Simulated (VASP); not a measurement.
Write the native input for VASP 6.6.1 that does the following.

| Property | Result |
| --- | --- |
| Task | relaxation of cell and atoms |
| Functional | PBE |
| Dispersion | D3(BJ) |
| Potentials or basis | VASP PAW PBE potentials, release 64 (Cd, Se) |
| Cutoff | 500 eV |
| k mesh | 10 × 10 × 10 |
| Occupations | gaussian, width 0.02 eV |
| Spin | no spin polarisation |
| Dipole correction | no |
| Further INCAR settings | ALGO = Normal; EDIFF = 1e-07; IBRION = 2; EDIFFG = -0.002; NSW = 100; ISIF = 3 |

The structure of CdSe lies in POSCAR:

```
CdSe
1.0
    0.0000000000      3.0702712000      3.0702712000
    3.0702712000      0.0000000000      3.0702712000
    3.0702712000      3.0702712000      0.0000000000
Cd Se
1 1
Direct
    0.0000000000      0.0000000000      0.0000000000
    0.2500000000      0.2500000000      0.2500000000
```

One way to write it, as run:

INCAR

```
SYSTEM = CdSe
PREC = Accurate
ENCUT = 500
EDIFF = 1E-7
ISMEAR = 0
SIGMA = 0.02
LREAL = .False.
LASPH = .True.
NELM = 120
ALGO = Normal
ISIF = 3
LWAVE = .False.
LCHARG = .False.
GGA = PE
IVDW = 12
IBRION = 2
NSW = 100
EDIFFG = -0.002
GGA_COMPAT = .False.
NELMIN = 4
```

KPOINTS

```
regular mesh
0
Gamma
  10 10 10
  0 0 0
```

Potentials or basis: VASP PAW PBE potentials, release 64 (Cd, Se).

The run is started by

```bash
$ cat potpaw_PBE.64/Cd/POTCAR potpaw_PBE.64/Se/POTCAR > POTCAR
$ mpirun -np 1 vasp_std > vasp.out
```

It gave:

| Quantity | Value |
| --- | --- |
| Relaxed volume | 28.70 Å³/atom |
| Relaxed cell | a = 4.330 Å, b = 4.330 Å, c = 4.330 Å, α = 60.00°, β = 60.00°, γ = 60.00° |
| Space group after relaxing (to 0.1 Å) | F-43m (No. 216) |
| Energy gained by relaxing | 0.3 meV/atom |
| Ionic steps | 3 |
| Pressure after relaxing | 0.0 GPa |
| Band gap on the k mesh | 0.57 eV |
| Dispersion energy per atom | -0.311 eV |

Caveat: semilocal functionals underestimate gaps, and a narrow one can read as zero.

Wall time 54 s on 1 thread of Intel Xeon 8481C, on a shared host, peak memory 0.21 GiB.
